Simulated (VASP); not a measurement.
MnO2, 6 atoms in the cell. Symmetry: P4_2/mnm, No. 136, tetragonal system. Conventional cell: a = 4.400 Å, b = 4.400 Å, c = 2.810 Å, α = 90.00°, β = 90.00°, γ = 90.00°. Mn (site symmetry mmm) has 6 O at 1.86 to 1.90 Å within 2.5 Å. O (site symmetry m2m) has 3 Mn at 1.86 to 1.90 Å and 1 O at 2.43 Å within 2.5 Å. 

- Program: VASP 6.6.1
- Task: single point
- Functional: PBE
- Potentials or basis: VASP PAW PBE potentials, release 64 (Mn_pv, O)
- Cutoff: 520 eV
- k mesh: 5 × 5 × 8
- Occupations: fermi-dirac, width 0.05 eV
- Spin: collinear spin, ferromagnetic start
- Starting moments: [4.0, 4.0, 0.0, 0.0, 0.0, 0.0] μB
- Dipole correction: no
- Further INCAR settings: ALGO = Normal; EDIFF = 1e-06; NBANDS = 38

Potentials or basis: VASP PAW PBE potentials, release 64 (Mn_pv, O).

The run is started by

```console
$ cat potpaw_PBE.64/Mn_pv/POTCAR potpaw_PBE.64/O/POTCAR > POTCAR
$ mpirun -np 1 vasp_std > vasp.out
```

Hardware: 1 thread of Intel(R) Xeon(R) Platinum 8259CL CPU @ 2.50GHz (Skylake/Cascade Lake) (shared host).

How long does it take, and how much memory?

It took 98 s on 1 thread of Intel(R) Xeon(R) Platinum 8259CL CPU @ 2.50GHz (Skylake/Cascade Lake), on a shared host, peak memory 0.24 GiB. Counts: scf iterations 17, k points 30.
